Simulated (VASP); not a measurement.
# ZrB2 (P6/mmm) in VASP: further runs

Aim: see how the results for ZrB2 move with the level of theory and the settings. Levels: r2SCAN+rVV10, r2SCAN. Tasks: single point, relaxation of shape and atoms at fixed volume.

All numbers are computed with VASP 6.6.1; they aren't measurements. Logs are shortened: lines on timing, memory, paths and dates and some standing lists are left out, and cuts for length are marked.

## 1. The cell of the first run

The structure is hexagonal, space group P6/mmm (No. 191). Conventional cell: a = 3.186 Å, b = 3.186 Å, c = 3.565 Å, α = 90.00°, β = 90.00°, γ = 120.00°. Within 3.4 Å of Zr (site symmetry 6/mmm) lie 12 B at 2.56 Å and 6 Zr at 3.19 Å. B (site symmetry -6m2) has 3 B at 1.84 Å within 2.4 Å.

## 2. Single point, r2SCAN+rVV10 (10.45 Å³/atom)

The input, POSCAR:

```
ZrB2
1.0
    3.1860356768      0.0000000000      0.0000000000
   -1.5930178384      2.7591878335      0.0000000000
    0.0000000000      0.0000000000      3.5648850884
Zr B
1 2
Direct
    0.0000000000      0.0000000000      0.0000000000
    0.3333333333      0.6666666667      0.5000000000
    0.6666666667      0.3333333333      0.5000000000
```

The input, INCAR.step1:

```
SYSTEM = ZrB2
PREC = Accurate
ENCUT = 520
ISMEAR = 0
SIGMA = 0.05
LREAL = .FALSE.
LASPH = .TRUE.
NELM = 100
NBANDS = 16
GGA = PE
ALGO = Normal
EDIFF = 1E-4
LWAVE = .TRUE.
LCHARG = .FALSE.
```

The input, INCAR.step2:

```
SYSTEM = ZrB2
PREC = Accurate
ENCUT = 520
EDIFF = 1E-6
ISMEAR = 0
SIGMA = 0.05
LREAL = .FALSE.
LASPH = .TRUE.
NELM = 100
ALGO = Normal
ISIF = 2
LWAVE = .FALSE.
LCHARG = .FALSE.
METAGGA = R2SCAN
LMIXTAU = .TRUE.
LUSE_VDW = .TRUE.
IVDW_NL = 2
BPARAM = 11.95
CPARAM = 0.0093
NBANDS = 16
ISTART = 1
```

The input, KPOINTS:

```
Automatic mesh
0
G
  8 8 8
  0 0 0
```

Potentials or basis: VASP PAW PBE potentials, release 64 (Zr_sv, B).

The run is started by

```sh
$ cat potpaw_PBE.64/Zr_sv/POTCAR potpaw_PBE.64/B/POTCAR > POTCAR
$ cp INCAR.step1 INCAR
$ mpirun -np 1 vasp_std > vasp.out
$ cp INCAR.step2 INCAR
$ mpirun -np 1 vasp_std > vasp.out
```

OUTCAR:

```text
SYSTEM = ZrB2
   PREC = Accurate
   ENCUT = 520
   EDIFF = 1E-6
   ISMEAR = 0
   LREAL = .FALSE.
   LASPH = .TRUE.
   NELM = 100
   ISIF = 2
   METAGGA = R2SCAN
   IVDW_NL = 2
   BPARAM = 11.95
   ISTART = 1

 ion  position               nearest neighbor table
   1  0.000  0.000  0.000-   2 2.56   3 2.56   2 2.56   3 2.56   3 2.56   3 2.56   2 2.56   2 2.56
                             3 2.56   3 2.56   2 2.56   2 2.56
   2  0.333  0.667  0.500-   3 1.84   3 1.84   3 1.84   1 2.56   1 2.56   1 2.56   1 2.56   1 2.56
                             1 2.56
   3  0.667  0.333  0.500-   2 1.84   2 1.84   2 1.84   1 2.56   1 2.56   1 2.56   1 2.56   1 2.56
                             1 2.56

  LATTYP: Found a hexagonal cell.
 ALAT       =     3.1860356768
 C/A-ratio  =     1.1189093438

  Lattice vectors:

 A1 = (   3.1860356768,   0.0000000000,   0.0000000000)
 A2 = (  -1.5930178384,   2.7591878335,   0.0000000000)
 A3 = (   0.0000000000,   0.0000000000,   3.5648850884)

Analysis of symmetry for initial positions (statically):
=====================================================================
 Subroutine PRICEL returns:
 Original cell was already a primitive cell.

 Routine SETGRP: Setting up the symmetry group for a
 hexagonal supercell.

 Subroutine GETGRP returns: Found 24 space group operations
 (whereof 24 operations were pure point group operations)
 out of a pool of 24 trial point group operations.

The static configuration has the point symmetry D_6h.

Analysis of symmetry for dynamics (positions and initial velocities):
=====================================================================
 Subroutine PRICEL returns:
 Original cell was already a primitive cell.

 Routine SETGRP: Setting up the symmetry group for a
 hexagonal supercell.

 Subroutine GETGRP returns: Found 24 space group operations
 (whereof 24 operations were pure point group operations)
 out of a pool of 24 trial point group operations.

The dynamic configuration has the point symmetry D_6h.

 Subroutine INISYM returns: Found 24 space group operations
 (whereof 24 operations are pure point group operations),
 and found     1 'primitive' translations

----------------------------------------------------------------------------------------

                                     Primitive cell

  volume of cell :      31.3384

  direct lattice vectors                    reciprocal lattice vectors
     3.186035677  0.000000000  0.000000000     0.313869681  0.181212745  0.000000000
    -1.593017838  2.759187833  0.000000000     0.000000000  0.362425489  0.000000000
     0.000000000  0.000000000  3.564885088     0.000000000  0.000000000  0.280513951

  length of vectors
     3.186035677  3.186035677  3.564885088     0.362425489  0.362425489  0.280513951

  position of ions in fractional coordinates (direct lattice)
     0.000000000  0.000000000  0.000000000
     0.333333333  0.666666667  0.500000000
     0.666666667  0.333333333  0.500000000

  ion indices of the primitive-cell ions
   primitive index   ion index
                 1           1
                 2           2
                 3           3

----------------------------------------------------------------------------------------

 KPOINTS: Automatic mesh

Automatic generation of k-mesh.
 Grid dimensions read from file:
 generate k-points for:    8    8    8

 Generating k-lattice:

  Cartesian coordinates                     Fractional coordinates (reciprocal lattice)
     0.039233710  0.022651593  0.000000000     0.125000000  0.000000000  0.000000000
     0.000000000  0.045303186  0.000000000     0.000000000  0.125000000  0.000000000
     0.000000000  0.000000000  0.035064244     0.000000000  0.000000000  0.125000000

  Length of vectors
     0.045303186  0.045303186  0.035064244

  Shift w.r.t. Gamma in fractional coordinates (k-lattice)
     0.000000000  0.000000000  0.000000000

 Subroutine IBZKPT returns following result:
 ===========================================

 Found     50 irreducible k-points:

 Following reciprocal coordinates:
            Coordinates               Weight
  0.000000  0.000000  0.000000      1.000000
  0.125000  0.000000  0.000000      6.000000
  0.250000  0.000000  0.000000      6.000000
  0.375000 -0.000000  0.000000      6.000000
  0.500000  0.000000  0.000000      3.000000
  0.125000  0.125000  0.000000      6.000000
[... 16 lines left out ...]
  0.250000  0.000000  0.250000     12.000000
  0.375000 -0.000000  0.250000     12.000000
 [... further k-points ...]
   k-points           NKPTS =     50   k-points in BZ     NKDIM =     50   number of bands    NBANDS=     16
   number of dos      NEDOS =    301   number of ions     NIONS =      3
   total plane-waves  NPLWV =  16128
   dimension x,y,z NGX =    24 NGY =   24 NGZ =   28
   dimension x,y,z NGXF=    48 NGYF=   48 NGZF=   56
   ions per type =               1   2
   NGX,Y,Z   is equivalent  to a cutoff of  12.52, 12.52, 13.06 a.u.
   NGXF,Y,Z  is equivalent  to a cutoff of  25.05, 25.05, 26.12 a.u.
 SYSTEM =  ZrB2
   PREC   = accura    normal or accurate (medium, high low for compatibility)
   ISTART =      1    job   : 0-new  1-cont  2-samecut
   ICHARG =      0    charge: 1-file 2-atom 10-const
   ISPIN  =      1    spin polarized calculation?
   LNONCOLLINEAR =      F non collinear calculations
   LSORBIT =      F    spin-orbit coupling
   LASPH  =      T    aspherical Exc in radial PAW
   ENCUT  =  520.0 eV  38.22 Ry    6.18 a.u.   5.92  5.92  6.63*2*pi/ulx,y,z
   NELM   =    100;   NELMIN=  2; NELMDL=  0     # of ELM steps
   EDIFF  = 0.1E-05   stopping-criterion for ELM
   LREAL  =      F    real-space projection
   EDIFFG = 0.1E-04   stopping-criterion for IOM
   NSW    =      0    number of steps for IOM
   IBRION =     -1    ionic relax: 0-MD 1-quasi-New 2-CG
   NFREE  =      0    steps in history (QN), initial steepest desc. (CG)
   ISIF   =      2    stress and relaxation
   ISYM   =      2    0-nonsym 1-usesym 2-fastsym
   POTIM  = 0.5000    time-step for ionic-motion
   TEBEG  =    0.0;   TEEND  =   0.0 temperature during run
   PSTRESS=    0.0 pullay stress
   NELECT =      18.0000    total number of electrons
   NUPDOWN=      -1.0000    fix difference up-down
   EMIN   =  10.00;   EMAX   =-10.00  energy-range for DOS
   EFERMI =   0.00;   METHOD = LEGACY
   ISMEAR =     0;   SIGMA  =   0.05  broadening in eV -4-tet -1-fermi 0-gaus
   EFERMI_NEDOS =   21; number of points for ismear=-14 and -15
   IALGO  =     38    algorithm
   IMIX   =      4    mixing-type and parameters
     AMIX     =   0.40;   BMIX     =  1.00
     AMIX_MAG =   1.60;   BMIX_MAG =  1.00
  volume/ion in A,a.u.               =      10.45        70.49
  Fermi-wavevector in a.u.,A,eV,Ry     =   1.360838  2.571611 25.196369  1.851881
  Thomas-Fermi vector in A             =   2.487466
   LORBIT       =      0    0 simple, 1 ext, 2 COOP (PROOUT), +10 PAW based schemes
   METAGGA = R2SCAN    functional components
   LHFCALC =     F    Hartree Fock is set to
   AEXX    =    0.0000 exact exchange contribution
   IVDW_NL    =     2    kernel type
   BPARAM     =11.9500
   IVDW    =     0    specifies the selected vdW correction
   LEPSILON=     F    determine dielectric tensor
   LRPA    =     F    only Hartree local field effects (RPA)
 non-spin polarized calculation
 Gauss-broadening in eV      SIGMA  =   0.05
  energy-cutoff  :      520.00
  volume of cell :       31.34
 maximum number of plane-waves:       855
 NGX is ok and might be reduce to    24
   NGX = 11   NGY = 11   NGZ = 13

 number of electron      18.0000000 magnetization

 Free energy of the ion-electron system (eV)
  ---------------------------------------------------
  ext. energy  EPLUGINS =         0.00000000
  ---------------------------------------------------
  free energy    TOTEN  =       -40.42757767 eV

  energy without entropy =      -40.42692086  energy(sigma->0) =      -40.42724927

 E-fermi :  10.3946     XC(G=0): -13.2892

 val. band max:       10.2911700470   @ k =   0.1250   0.0000   0.3750
 cond. band min:      10.4018908273   @ k =   0.1250   0.1250   0.2500
 fundamental gap:      0.1107207802
 Fermi energy:        10.3946007454

 k-point     1 :       0.0000    0.0000    0.0000
  band No.  band energies     occupation
      1     -40.0161      2.00000
      2     -17.5137      2.00000
      3     -16.9479      2.00000
      4     -16.9479      2.00000
      5      -3.1279      2.00000
      6       7.7086      2.00000
[... 8 lines left out ...]
     15      15.7165      0.00000
     16      15.7165      0.00000

 k-point     2 :       0.1250    0.0000    0.0000
  band No.  band energies     occupation
      1     -39.9991      2.00000
      2     -17.4884      2.00000
      3     -17.0945      2.00000
      4     -16.9794      2.00000
      5      -2.8052      2.00000
      6       6.7673      2.00000
[... 8 lines left out ...]
     15      16.6857      0.00000
     16      17.4434      0.00000

 k-point     3 :       0.2500    0.0000    0.0000
  band No.  band energies     occupation
      1     -39.9579      2.00000
      2     -17.4342      2.00000
      3     -17.4266      2.00000
      4     -17.0545      2.00000
      5      -1.9068      2.00000
      6       4.9095      2.00000
[... 8 lines left out ...]
     15      17.8209      0.00000
     16      19.4784      0.00000

 k-point     4 :       0.3750   -0.0000    0.0000
  band No.  band energies     occupation
      1     -39.9163      2.00000
      2     -17.7564      2.00000
      3     -17.3641      2.00000
      4     -17.1283      2.00000
      5      -0.5734      2.00000
      6       2.9451      2.00000
[... 8 lines left out ...]
     15      19.5602      0.00000
     16      20.0316      0.00000
[... 324 lines left out ...]
 k-point    22 :       0.1250    0.0000    0.2500
  band No.  band energies     occupation
      1     -39.9901      2.00000
      2     -17.6619      2.00000
      3     -17.0782      2.00000
      4     -16.9662      2.00000
      5      -2.0462      2.00000
      6       5.0888      2.00000
[... 8 lines left out ...]
     15      17.7750      0.00000
     16      19.0797      0.00000

 k-point    23 :       0.2500    0.0000    0.2500
  band No.  band energies     occupation
      1     -39.9492      2.00000
      2     -17.5881      2.00000
      3     -17.4086      2.00000
      4     -17.0391      2.00000
      5      -1.3710      2.00000
      6       4.7092      2.00000
[... 8 lines left out ...]
     15      18.7332      0.00000
     16      20.3383      0.00000

 k-point    24 :       0.3750   -0.0000    0.2500
  band No.  band energies     occupation
      1     -39.9079      2.00000
      2     -17.7271      2.00000
      3     -17.5090      2.00000
      4     -17.1109      2.00000
      5      -0.3933      2.00000
      6       2.9052      2.00000
[... 8 lines left out ...]
     15      18.8049      0.00000
     16      22.2819      0.00000

 [... further k-points ...]

------------------------ aborting loop because EDIFF is reached ----------------------------------------

  FORCE on cell =-STRESS in cart. coord.  units (eV):
  Direction    XX          YY          ZZ          XY          YZ          ZX
  --------------------------------------------------------------------------------------
  -------------------------------------------------------------------------------------
  Total       -0.8653148     -0.8653148     -0.8651463      0.0000000      0.0000000      0.0000000
  in kB      -44.2391990    -44.2391990    -44.2305852      0.0000000      0.0000000      0.0000000
  external PRESSURE =     -44.2363277 kB  Pullay stress =       0.0000000 kB

 VOLUME and BASIS-vectors are now :
 -----------------------------------------------------------------------------
  energy-cutoff  :      520.00
  volume of cell :       31.34
      direct lattice vectors                 reciprocal lattice vectors
     3.186035677  0.000000000  0.000000000     0.313869681  0.181212745  0.000000000
    -1.593017838  2.759187833  0.000000000     0.000000000  0.362425489  0.000000000
     0.000000000  0.000000000  3.564885088     0.000000000  0.000000000  0.280513951

 POSITION                                       TOTAL-FORCE (eV/Angst)
 -----------------------------------------------------------------------------------
      0.00000      0.00000      0.00000         0.000000      0.000000      0.000000
     -0.00000      1.83946      1.78244        -0.000000     -0.000000      0.000000
      1.59302      0.91973      1.78244         0.000000      0.000000      0.000000
 -----------------------------------------------------------------------------------
    total drift:                               -0.000000      0.000000     -0.000000

  FREE ENERGIE OF THE ION-ELECTRON SYSTEM (eV)
  ---------------------------------------------------
  free  energy   TOTEN  =       -40.4275776732 eV

  energy  without entropy=      -40.4269208570  energy(sigma->0) =      -40.42724927
```

It took 46 s on 1 thread of Intel Xeon 6975P-C (Granite Rapids), shared host; peak memory 0.24 GiB.

What came out:

```yaml
Free_energy: -40.4276 eV
Pressure: -4.4 GPa
Band_gap_on_the_k_mesh: zero (bands 9 and 10 overlap by 0.67 eV)
```

Caveat: the cell stands under tension; the PAW data sets were made with another functional, which shifts forces and pressure a little.

## 3. Single point, r2SCAN (10.69 Å³/atom)

This run uses another cell than the first one, of 10.69 Å³/atom.

The input, POSCAR:

```
ZrB2
1.0
    3.2083912851      0.0000000000      0.0000000000
   -1.6041956425      2.7785483582      0.0000000000
    0.0000000000      0.0000000000      3.5985427972
Zr B
1 2
Direct
    0.0000000000      0.0000000000      0.0000000000
    0.3333333333      0.6666666667      0.5000000000
    0.6666666667      0.3333333333      0.5000000000
```

The input, INCAR.step1:

```
PREC     = Accurate       # precision mode
ENCUT    = 520            # plane-wave cutoff, eV
ISMEAR   = 0              # smearing method
SIGMA    = 0.05           # smearing width, eV
LREAL    = False          # projectors in reciprocal space
LASPH    = True           # aspherical terms in the spheres
NELM     = 100            # most SCF steps
NBANDS   = 16             # bands
GGA      = PE             # functional
ALGO     = Normal         # electronic algorithm
EDIFF    = 1E-4           # SCF threshold, eV
LWAVE    = True           # write WAVECAR
LCHARG   = False          # write CHGCAR
```

The input, INCAR.step2:

```
PREC     = Accurate       # precision mode
ENCUT    = 520            # plane-wave cutoff, eV
EDIFF    = 1E-7           # SCF threshold, eV
ISMEAR   = 0              # smearing method
SIGMA    = 0.05           # smearing width, eV
LREAL    = False          # projectors in reciprocal space
LASPH    = True           # aspherical terms in the spheres
NELM     = 100            # most SCF steps
ALGO     = Normal         # electronic algorithm
ISIF     = 2              # what is computed and relaxed
LWAVE    = False          # write WAVECAR
LCHARG   = False          # write CHGCAR
METAGGA  = R2SCAN         # meta-GGA
LMIXTAU  = True         
NBANDS   = 16             # bands
ISTART   = 1
```

The input, KPOINTS:

```
Automatic mesh
0
Gamma
  8 8 8
```

Potentials or basis: VASP PAW PBE potentials, release 64 (Zr_sv, B).

The run is started by

```sh
$ cat potpaw_PBE.64/Zr_sv/POTCAR potpaw_PBE.64/B/POTCAR > POTCAR
$ cp INCAR.step1 INCAR
$ mpirun -np 1 vasp_std > vasp.out
$ cp INCAR.step2 INCAR
$ mpirun -np 1 vasp_std > vasp.out
```

Run time: 40 s. Hardware: 1 thread of Intel Xeon 6975P-C (Granite Rapids), shared host; peak memory 0.16 GiB.

The run converged. Its results:

```yaml
Free_energy: -40.5999 eV
Pressure: -8.7 GPa
Band_gap_on_the_k_mesh: zero (bands 9 and 10 overlap by 0.67 eV)
```

Levels at points of the mesh, in eV from the Fermi level:
```csv
k point,band 5,band 6,band 7,band 8,band 9,band 10,band 11,band 12,band 13,band 14
"(0.00, 0.00, 0.00)",-13.41,-2.64,-2.63,-2.63,-2.57,3.46,3.46,4.20,4.20,4.76
"(0.50, 0.00, 0.00)",-9.33,-9.18,-3.99,-3.21,-2.63,2.22,2.35,4.95,4.98,6.47
"(0.00, 0.00, 0.50)",-11.52,-7.27,-0.98,-0.98,0.44,0.44,0.86,0.86,1.81,5.26
"(0.50, 0.00, 0.50)",-10.43,-7.49,-4.69,-4.21,-2.32,3.72,4.04,5.29,6.07,6.45
```

Caveat: the cell stands under tension; the PAW data sets were made with another functional, which shifts forces and pressure a little.

## 4. Single point, r2SCAN+rVV10 (10.65 Å³/atom)

This run uses another cell than the first one, of 10.65 Å³/atom.

The input, POSCAR:

```
ZrB2
1.0
    3.2052396065      0.0000000000      0.0000000000
   -1.6026198032      2.7758189244      0.0000000000
    0.0000000000      0.0000000000      3.5913602454
Zr B
1 2
Direct
    0.0000000000      0.0000000000      0.0000000000
    0.3333333333      0.6666666667      0.5000000000
    0.6666666667      0.3333333333      0.5000000000
```

The input, INCAR.step1:

```
  PREC = Accurate
  ENCUT = 520
  ISMEAR = 0
  SIGMA = 0.05
  LREAL = False
  LASPH = True
  NELM = 80
  NBANDS = 16
  GGA = PE
  ALGO = Normal
  EDIFF = 1E-4
  LWAVE = True
  LCHARG = False
```

The input, INCAR.step2:

```
  PREC = Accurate
  ENCUT = 520
  EDIFF = 1E-6
  ISMEAR = 0
  SIGMA = 0.05
  LREAL = False
  LASPH = True
  NELM = 80
  ALGO = Normal
  ISIF = 2
  LWAVE = False
  LCHARG = False
  METAGGA = R2SCAN
  LMIXTAU = True
  LUSE_VDW = True
  IVDW_NL = 2
  BPARAM = 11.95
  CPARAM = 0.0093
  NBANDS = 16
  ISTART = 1
```

KPOINTS is that of step 3.

The run is started by

```sh
$ cat potpaw_PBE.64/Zr_sv/POTCAR potpaw_PBE.64/B/POTCAR > POTCAR
$ cp INCAR.step1 INCAR
$ mpirun -np 1 vasp_std > vasp.out
$ cp INCAR.step2 INCAR
$ mpirun -np 1 vasp_std > vasp.out
```

Run time: 50 s. Hardware: 1 thread of Intel Xeon 6975P-C (Granite Rapids), shared host; peak memory 0.24 GiB.

It converged, with:

```yaml
Free_energy: -40.4026 eV
Pressure: -8.7 GPa
Band_gap_on_the_k_mesh: zero (bands 9 and 10 overlap by 0.67 eV)
```

Levels at points of the mesh, in eV from the Fermi level:
| k point | band 6 | band 7 | band 8 | band 9 | band 10 | band 11 | band 12 | band 13 |
| --- | --- | --- | --- | --- | --- | --- | --- | --- |
| (0.00, 0.00, 0.00) | -2.64 | -2.64 | -2.63 | -2.58 | 3.48 | 3.48 | 4.24 | 4.24 |
| (0.50, 0.00, 0.00) | -9.18 | -4.00 | -3.21 | -2.65 | 2.23 | 2.37 | 4.98 | 5.02 |
| (0.00, 0.00, 0.50) | -7.29 | -0.98 | -0.98 | 0.43 | 0.43 | 0.86 | 0.86 | 1.84 |
| (0.50, 0.00, 0.50) | -7.49 | -4.70 | -4.22 | -2.32 | 3.75 | 4.06 | 5.32 | 6.13 |

Caveat: the cell stands under tension; the PAW data sets were made with another functional, which shifts forces and pressure a little.

(Part 1 of 2 ends here.)

The gap in the log of VASP goes by the Fermi energy; the results here count the filled bands.